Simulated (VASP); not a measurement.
Input of a VASP 6.6.1 run:

INCAR

```
SYSTEM = TiW2N3
  PREC = Accurate
  ENCUT = 520
  EDIFF = 1E-6
  ISMEAR = 0
  SIGMA = 0.1
  LREAL = .False.
  LASPH = .True.
  NELM = 60
  ALGO = Fast
  ISIF = 2
  LWAVE = .False.
  LCHARG = .True.
  GGA = PE
  LELF = .True.
  LVHAR = .True.
  NBANDS = 36
```

File KPOINTS:

```
Automatic mesh
0
Gamma
  12 12 14
  0 0 0
```

Contents of POSCAR:

```
TiW2N3
1.0
    4.9744197908      0.0000000000      0.0000000000
   -2.4872098954      4.3079739079      0.0000000000
    0.0000000000      0.0000000000      2.8143649000
Ti W N
1 2 3
Direct
    0.0000000000      0.0000000000      0.5000000000
    0.6666666667      0.3333333333      0.5000000000
    0.3333333333      0.6666666667      0.5000000000
    0.6675790000      0.0000000000      0.0000000000
    0.3324210000      0.3324210000      0.0000000000
    0.0000000000      0.6675790000      0.0000000000
```

Potentials or basis: VASP PAW PBE potentials, release 64 (Ti_sv, W_sv, N).

The run is started by

```console
$ cat potpaw_PBE.64/Ti_sv/POTCAR potpaw_PBE.64/W_sv/POTCAR potpaw_PBE.64/N/POTCAR > POTCAR
$ mpirun -np 1 vasp_std > vasp.out
```

**Question.** Estimate the largest force.

**Answer.** 0.036 eV/Å.

**Question.** What does it give for the band gap on the k mesh?

**Answer.** Zero (an odd number of electrons rules out a gap without spin polarisation).

**Question.** What does it give for the pressure?

**Answer.** 1.2 GPa.

Stress tensor (GPa, compression positive):
```
1.04 0.00 0.00
0.00 1.04 0.00
0.00 0.00 1.47
```

Caveat: spin-orbit coupling is left out, which moves the levels of the heavy elements; an odd number of electrons without spin polarisation forces a metal; a magnetic or distorted state may lie lower.

The PBE single point behind this (6 atoms in its input) needed 15 min of wall time on one MPI rank of virtual AMD Turin. The host was shared with other jobs, which can slow a run.
